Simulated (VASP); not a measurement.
# Yb (Pm-3m) in VASP: further runs

Yb is run at these levels: PBE; tasks: single point.

Everything below comes from runs of VASP 6.6.1. Logs are shortened: lines on timing, memory, paths and dates and some standing lists are left out, and cuts for length are marked.

## 1. The cell of the first run

Symmetry: Pm-3m, No. 221, cubic system. The conventional cell has a = 3.319 Å, b = 3.319 Å, c = 3.319 Å, α = 90.00°, β = 90.00°, γ = 90.00°. Within 4.4 Å of Yb (site symmetry m-3m) lie 6 Yb at 3.32 Å.

This isn't the form of Yb at room conditions, which is fcc.

## 2. Single point, PBE (36.56 Å³/atom)

INCAR

```
  ALGO = Normal
  EDIFF = 1E-7
  ENCUT = 520
  GGA = PE
  ISIF = 2
  ISMEAR = -1
  LASPH = True
  LCHARG = False
  LREAL = False
  LWAVE = False
  NBANDS = 18
  NELM = 100
  PREC = Accurate
  SIGMA = 0.05
```

KPOINTS

```
k-points
0
Gamma
  10 10 10
```

POSCAR

```
Yb
1.0
    3.3189921052      0.0000000000      0.0000000000
    0.0000000000      3.3189921052      0.0000000000
    0.0000000000      0.0000000000      3.3189921052
Yb
1
Direct
    0.0000000000      0.0000000000      0.0000000000
```

Potentials or basis: VASP PAW PBE potentials, release 64 (Yb).

On the command line:

```sh
$ cat potpaw_PBE.64/Yb/POTCAR > POTCAR
$ mpirun -np 1 vasp_std > vasp.out
```

OUTCAR:

```text
EDIFF = 1E-7
   ENCUT = 520
   GGA = PE
   ISIF = 2
   ISMEAR = -1
   LASPH = True
   LREAL = False
   NELM = 100
   PREC = Accurate

 ion  position               nearest neighbor table
   1  0.000  0.000  0.000-

  LATTYP: Found a simple cubic cell.
 ALAT       =     3.3189921052

  Lattice vectors:

 A1 = (   3.3189921052,   0.0000000000,   0.0000000000)
 A2 = (   0.0000000000,   3.3189921052,   0.0000000000)
 A3 = (   0.0000000000,   0.0000000000,   3.3189921052)

Analysis of symmetry for initial positions (statically):
=====================================================================
 Subroutine PRICEL returns:
 Original cell was already a primitive cell.

 Routine SETGRP: Setting up the symmetry group for a
 simple cubic supercell.

 Subroutine GETGRP returns: Found 48 space group operations
 (whereof 48 operations were pure point group operations)
 out of a pool of 48 trial point group operations.

The static configuration has the point symmetry O_h .

Analysis of symmetry for dynamics (positions and initial velocities):
=====================================================================
 Subroutine PRICEL returns:
 Original cell was already a primitive cell.

 Routine SETGRP: Setting up the symmetry group for a
 simple cubic supercell.

 Subroutine GETGRP returns: Found 48 space group operations
 (whereof 48 operations were pure point group operations)
 out of a pool of 48 trial point group operations.

The dynamic configuration has the point symmetry O_h .

 Subroutine INISYM returns: Found 48 space group operations
 (whereof 48 operations are pure point group operations),
 and found     1 'primitive' translations

----------------------------------------------------------------------------------------

                                     Primitive cell

  volume of cell :      36.5610

  direct lattice vectors                    reciprocal lattice vectors
     3.318992105  0.000000000  0.000000000     0.301296288  0.000000000  0.000000000
     0.000000000  3.318992105  0.000000000     0.000000000  0.301296288  0.000000000
     0.000000000  0.000000000  3.318992105     0.000000000  0.000000000  0.301296288

  length of vectors
     3.318992105  3.318992105  3.318992105     0.301296288  0.301296288  0.301296288

  position of ions in fractional coordinates (direct lattice)
     0.000000000  0.000000000  0.000000000

  ion indices of the primitive-cell ions
   primitive index   ion index
                 1           1

----------------------------------------------------------------------------------------

 KPOINTS: k-points

Automatic generation of k-mesh.
 Grid dimensions read from file:
 generate k-points for:   10   10   10

 Generating k-lattice:

  Cartesian coordinates                     Fractional coordinates (reciprocal lattice)
     0.030129629  0.000000000  0.000000000     0.100000000  0.000000000  0.000000000
     0.000000000  0.030129629  0.000000000     0.000000000  0.100000000  0.000000000
     0.000000000  0.000000000  0.030129629     0.000000000  0.000000000  0.100000000

  Length of vectors
     0.030129629  0.030129629  0.030129629

  Shift w.r.t. Gamma in fractional coordinates (k-lattice)
     0.000000000  0.000000000  0.000000000

 Subroutine IBZKPT returns following result:
 ===========================================

 Found     56 irreducible k-points:

 Following reciprocal coordinates:
            Coordinates               Weight
  0.000000  0.000000  0.000000      1.000000
  0.100000  0.000000  0.000000      6.000000
  0.200000  0.000000  0.000000      6.000000
  0.300000  0.000000  0.000000      6.000000
  0.400000  0.000000  0.000000      6.000000
  0.500000  0.000000  0.000000      3.000000
[... 16 lines left out ...]
  0.200000  0.100000  0.100000     24.000000
  0.300000  0.100000  0.100000     24.000000
 [... further k-points ...]
   k-points           NKPTS =     56   k-points in BZ     NKDIM =     56   number of bands    NBANDS=     18
   number of dos      NEDOS =    301   number of ions     NIONS =      1
   total plane-waves  NPLWV =  21952
   dimension x,y,z NGX =    28 NGY =   28 NGZ =   28
   dimension x,y,z NGXF=    56 NGYF=   56 NGZF=   56
   ions per type =               1
   NGX,Y,Z   is equivalent  to a cutoff of  14.02, 14.02, 14.02 a.u.
   NGXF,Y,Z  is equivalent  to a cutoff of  28.05, 28.05, 28.05 a.u.
 SYSTEM =  unknown system
   PREC   = accura    normal or accurate (medium, high low for compatibility)
   ISTART =      0    job   : 0-new  1-cont  2-samecut
   ICHARG =      2    charge: 1-file 2-atom 10-const
   ISPIN  =      1    spin polarized calculation?
   LNONCOLLINEAR =      F non collinear calculations
   LSORBIT =      F    spin-orbit coupling
   LASPH  =      T    aspherical Exc in radial PAW
   ENCUT  =  520.0 eV  38.22 Ry    6.18 a.u.   6.17  6.17  6.17*2*pi/ulx,y,z
   NELM   =    100;   NELMIN=  2; NELMDL= -5     # of ELM steps
   EDIFF  = 0.1E-06   stopping-criterion for ELM
   LREAL  =      F    real-space projection
   EDIFFG = 0.1E-05   stopping-criterion for IOM
   NSW    =      0    number of steps for IOM
   IBRION =     -1    ionic relax: 0-MD 1-quasi-New 2-CG
   NFREE  =      0    steps in history (QN), initial steepest desc. (CG)
   ISIF   =      2    stress and relaxation
   ISYM   =      2    0-nonsym 1-usesym 2-fastsym
   POTIM  = 0.5000    time-step for ionic-motion
   TEBEG  =    0.0;   TEEND  =   0.0 temperature during run
   PSTRESS=    0.0 pullay stress
   NELECT =      24.0000    total number of electrons
   NUPDOWN=      -1.0000    fix difference up-down
   EMIN   =  10.00;   EMAX   =-10.00  energy-range for DOS
   EFERMI =   0.00;   METHOD = LEGACY
   ISMEAR =    -1;   SIGMA  =   0.05  broadening in eV -4-tet -1-fermi 0-gaus
   EFERMI_NEDOS =   21; number of points for ismear=-14 and -15
   IALGO  =     38    algorithm
   IMIX   =      4    mixing-type and parameters
     AMIX     =   0.40;   BMIX     =  1.00
     AMIX_MAG =   1.60;   BMIX_MAG =  1.00
  volume/ion in A,a.u.               =      36.56       246.73
  Fermi-wavevector in a.u.,A,eV,Ry     =   1.422784  2.688672 27.542475  2.024315
  Thomas-Fermi vector in A             =   2.543451
   LORBIT       =      0    0 simple, 1 ext, 2 COOP (PROOUT), +10 PAW based schemes
   GGA     = PE    functional components
   LHFCALC =     F    Hartree Fock is set to
   AEXX    =    0.0000 exact exchange contribution
   IVDW    =     0    specifies the selected vdW correction
   LEPSILON=     F    determine dielectric tensor
   LRPA    =     F    only Hartree local field effects (RPA)
 non-spin polarized calculation
  energy-cutoff  :      520.00
  volume of cell :       36.56
 maximum number of plane-waves:      1021
 NGX is ok and might be reduce to    28
   NGX = 13   NGY = 13   NGZ = 13

 number of electron      24.0000008 magnetization

 Free energy of the ion-electron system (eV)
  ---------------------------------------------------
  ext. energy  EPLUGINS =         0.00000000
  ---------------------------------------------------
  free energy    TOTEN  =        -3.05809317 eV

  energy without entropy =       -3.04093661  energy(sigma->0) =       -3.04951489

 E-fermi :   1.2971     XC(G=0):  -9.3356

 val. band max:        1.2861492269   @ k =   0.5000   0.4000   0.3000
 cond. band min:       1.3010715794   @ k =   0.5000   0.1000   0.0000
 fundamental gap:      0.0149223525
 Fermi energy:         1.2970527921

 k-point     1 :       0.0000    0.0000    0.0000
  band No.  band energies     occupation
      1     -50.4936      2.00000
      2     -22.6365      2.00000
      3     -22.6365      2.00000
      4     -22.6365      2.00000
      5      -3.5350      2.00000
      6       0.9327      1.99863
[... 10 lines left out ...]
     17       8.2264      0.00000
     18      11.5613      0.00000

 k-point     2 :       0.1000    0.0000    0.0000
  band No.  band energies     occupation
      1     -50.4913      2.00000
      2     -22.6875      2.00000
      3     -22.6322      2.00000
      4     -22.6322      2.00000
      5      -3.3438      2.00000
      6       0.9225      1.99889
[... 10 lines left out ...]
     17       8.2549      0.00000
     18      10.6136      0.00000

 k-point     3 :       0.2000    0.0000    0.0000
  band No.  band energies     occupation
      1     -50.4852      2.00000
      2     -22.8185      2.00000
      3     -22.6210      2.00000
      4     -22.6210      2.00000
      5      -2.8070      2.00000
      6       0.9000      1.99929
[... 10 lines left out ...]
     17       8.3306      0.00000
     18       9.3727      0.00000

 k-point     4 :       0.3000    0.0000    0.0000
  band No.  band energies     occupation
      1     -50.4777      2.00000
      2     -22.9759      2.00000
      3     -22.6071      2.00000
      4     -22.6071      2.00000
      5      -2.0204      2.00000
      6       0.8670      1.99963
[... 10 lines left out ...]
     17       8.4266      0.00000
     18       8.9349      0.00000

 k-point     5 :       0.4000    0.0000    0.0000
  band No.  band energies     occupation
      1     -50.4716      2.00000
      2     -23.0999      2.00000
      3     -22.5958      2.00000
      4     -22.5958      2.00000
      5      -1.1394      2.00000
      6       0.8271      1.99983
[... 10 lines left out ...]
     17       8.5065      0.00000
     18       9.5000      0.00000

 k-point     6 :       0.5000    0.0000    0.0000
  band No.  band energies     occupation
      1     -50.4693      2.00000
      2     -23.1464      2.00000
      3     -22.5914      2.00000
      4     -22.5914      2.00000
      5      -0.6143      2.00000
      6       0.7621      1.99995
[... 307 lines left out ...]
 k-point    21 :       0.5000    0.5000    0.0000
  band No.  band energies     occupation
      1     -50.4454      2.00000
      2     -23.0784      2.00000
      3     -23.0784      2.00000
      4     -22.5485      2.00000
      5       0.3352      2.00000
      6       0.8575      1.99970
[... 10 lines left out ...]
     17       6.0431      0.00000
     18       9.9567      0.00000

 k-point    22 :       0.1000    0.1000    0.1000
  band No.  band energies     occupation
      1     -50.4867      2.00000
      2     -22.6839      2.00000
      3     -22.6758      2.00000
      4     -22.6758      2.00000
      5      -2.9640      2.00000
      6       0.9255      1.99882
[... 10 lines left out ...]
     17       7.4553      0.00000
     18      11.3439      0.00000

 k-point    23 :       0.2000    0.1000    0.1000
  band No.  band energies     occupation
      1     -50.4806      2.00000
      2     -22.8087      2.00000
      3     -22.6690      2.00000
      4     -22.6641      2.00000
      5      -2.4332      2.00000
      6       0.9049      1.99922
[... 10 lines left out ...]
     17       7.5071      0.00000
     18      10.4153      0.00000

 k-point    24 :       0.3000    0.1000    0.1000
  band No.  band energies     occupation
      1     -50.4731      2.00000
      2     -22.9646      2.00000
      3     -22.6544      2.00000
      4     -22.6496      2.00000
      5      -1.6550      2.00000
      6       0.8708      1.99960
[... 10 lines left out ...]
     17       7.6404      0.00000
     18       9.6754      0.00000

 [... further k-points ...]

------------------------ aborting loop because EDIFF is reached ----------------------------------------

  FORCE on cell =-STRESS in cart. coord.  units (eV):
  Direction    XX          YY          ZZ          XY          YZ          ZX
  --------------------------------------------------------------------------------------
  -------------------------------------------------------------------------------------
  Total        0.1471519      0.1471519      0.1471519      0.0000000     -0.0000000      0.0000000
  in kB        6.4484867      6.4484867      6.4484867      0.0000000     -0.0000000      0.0000000
  external PRESSURE =       6.4484867 kB  Pullay stress =       0.0000000 kB

 VOLUME and BASIS-vectors are now :
 -----------------------------------------------------------------------------
  energy-cutoff  :      520.00
  volume of cell :       36.56
      direct lattice vectors                 reciprocal lattice vectors
     3.318992105  0.000000000  0.000000000     0.301296288  0.000000000  0.000000000
     0.000000000  3.318992105  0.000000000     0.000000000  0.301296288  0.000000000
     0.000000000  0.000000000  3.318992105     0.000000000  0.000000000  0.301296288

 POSITION                                       TOTAL-FORCE (eV/Angst)
 -----------------------------------------------------------------------------------
      0.00000      0.00000      0.00000         0.000000      0.000000      0.000000
 -----------------------------------------------------------------------------------
    total drift:                               -0.000000     -0.000000     -0.000000

  FREE ENERGIE OF THE ION-ELECTRON SYSTEM (eV)
  ---------------------------------------------------
  free  energy   TOTEN  =        -3.0580931663 eV

  energy  without entropy=       -3.0409366059  energy(sigma->0) =       -3.04951489
```

Wall time 4.9 min (1 thread of Intel Xeon 8259CL, shared host); peak memory 0.19 GiB.

Results:

```yaml
Free_energy: -3.0581 eV
Pressure: 0.6 GPa
Band_gap_on_the_k_mesh: zero (bands 12 and 13 overlap by 0.60 eV)
```

Levels at points of the mesh, in eV from the Fermi level:
```tsv
k point	band 9	band 10	band 11	band 12	band 13	band 14	band 15	band 16
(0.00, 0.00, 0.00)	-0.34	-0.34	-0.34	-0.27	0.67	0.67	6.93	6.93
(0.50, 0.00, 0.00)	-0.35	-0.29	-0.25	-0.25	0.07	1.47	4.09	4.09
(0.50, 0.50, 0.00)	-0.35	-0.33	-0.26	-0.25	0.72	3.51	3.51	4.75
(0.50, 0.50, 0.50)	-0.28	-0.28	-0.28	0.44	0.44	0.44	6.01	7.62
```

Caveat: spin-orbit coupling is left out, which moves the levels of the heavy elements. Spin polarisation is off, so any magnetic state and its effect on volume and gap are missing.

## 3. Single point, PBE (38.10 Å³/atom)

This run uses another cell than the first one, of 38.10 Å³/atom.

INCAR

```
  ALGO = Normal
  EDIFF = 1E-6
  ENCUT = 520
  GGA = PE
  ISIF = 2
  ISMEAR = -1
  LASPH = T
  LCHARG = T
  LELF = T
  LREAL = F
  LVHAR = T
  LWAVE = F
  NBANDS = 18
  NELM = 60
  PREC = Accurate
  SIGMA = 0.05
```

KPOINTS is that of step 2.

POSCAR

```
Yb
1.0
    3.3648210942      0.0000000000      0.0000000000
    0.0000000000      3.3648210942      0.0000000000
    0.0000000000      0.0000000000      3.3648210942
Yb
1
Direct
    0.0000000000      0.0000000000      0.0000000000
```

Potentials or basis: VASP PAW PBE potentials, release 64 (Yb).

On the command line:

```sh
$ cat potpaw_PBE.64/Yb/POTCAR > POTCAR
$ mpirun -np 1 vasp_std > vasp.out
```

It used 190 s of CPU time on 1 thread of Intel Xeon 8259CL, with other jobs on the host.

It converged, with:

- Free energy: -3.0610 eV
- Pressure: 0.1 GPa
- Band gap on the k mesh: zero (bands 12 and 13 overlap by 0.67 eV)

Levels at points of the mesh, in eV from the Fermi level:
| k point | band 8 | band 9 | band 10 | band 11 | band 12 | band 13 | band 14 | band 15 | band 16 | band 17 |
| --- | --- | --- | --- | --- | --- | --- | --- | --- | --- | --- |
| (0.00, 0.00, 0.00) | -0.36 | -0.33 | -0.33 | -0.33 | -0.27 | 0.71 | 0.71 | 6.72 | 6.72 | 6.72 |
| (0.50, 0.00, 0.00) | -0.34 | -0.34 | -0.29 | -0.25 | -0.25 | 0.01 | 1.49 | 4.01 | 4.01 | 7.02 |
| (0.50, 0.50, 0.00) | -0.34 | -0.34 | -0.32 | -0.26 | -0.25 | 0.67 | 3.32 | 3.32 | 4.64 | 4.64 |
| (0.50, 0.50, 0.50) | -0.37 | -0.27 | -0.27 | -0.27 | 0.50 | 0.50 | 0.50 | 5.93 | 7.24 | 7.24 |

Caveat: spin-orbit coupling is left out, which moves the levels of the heavy elements. Spin polarisation is off, so any magnetic state and its effect on volume and gap are missing.

## 4. Single point, PBE

This run uses another cell than the first one, of 38.87 Å³/atom.

INCAR

```
ALGO = Normal ; EDIFF = 1E-6
ENCUT = 520 ; GGA = PE
ISIF = 2 ; ISMEAR = -1
LASPH = T ; LCHARG = T
LELF = T ; LREAL = F
LVHAR = T ; LWAVE = F
NBANDS = 18 ; NELM = 100
PREC = Accurate ; SIGMA = 0.05
```

KPOINTS is that of step 3.

POSCAR

```
Yb
1.0
    3.3875570615      0.0000000000      0.0000000000
    0.0000000000      3.3875570615      0.0000000000
    0.0000000000      0.0000000000      3.3875570615
Yb
1
Direct
    0.0000000000      0.0000000000      0.0000000000
```

On the command line:

```sh
$ cat potpaw_PBE.64/Yb/POTCAR > POTCAR
$ mpirun -np 1 vasp_std > vasp.out
```

Run time: 5.1 min. Hardware: 1 thread of Intel Xeon 8259CL, shared host; peak memory 0.19 GiB.

It converged, with:

```yaml
Free_energy: -3.0607 eV
Pressure: -0.2 GPa
Band_gap_on_the_k_mesh: zero (bands 12 and 13 overlap by 0.70 eV)
```

Levels at points of the mesh, in eV from the Fermi level:
```
           k point  band 9  band 10  band 11  band 12  band 13  band 14  band 15  band 16
(0.00, 0.00, 0.00)   -0.33    -0.33    -0.33    -0.27     0.73     0.73     6.62     6.62
(0.50, 0.00, 0.00)   -0.34    -0.29    -0.25    -0.25    -0.02     1.49     3.97     3.97
(0.50, 0.50, 0.00)   -0.34    -0.32    -0.26    -0.25     0.65     3.24     3.24     4.58
(0.50, 0.50, 0.50)   -0.27    -0.27    -0.27     0.53     0.53     0.53     5.88     7.07
```

Caveat: spin-orbit coupling is left out, which moves the levels of the heavy elements.

## 5. Overview

```tsv
cell	gap on the mesh (eV)	pressure (GPa)
a = 3.319 Å, 1 atom	none	0.6
a = 3.365 Å, 1 atom	none	0.1
a = 3.388 Å, 1 atom	none	-0.2
```

Alike in all rows: task single point; level PBE; potentials or basis VASP PAW PBE potentials, release 64 (Yb); no spin polarisation; k mesh 10 × 10 × 10; cutoff (eV) 520; smearing fermi-dirac 0.05 eV.

Caveats: spin-orbit coupling is left out, which moves the levels of the heavy elements.

Total energies depend on the potentials used, so only differences within one code and one set of settings carry meaning.
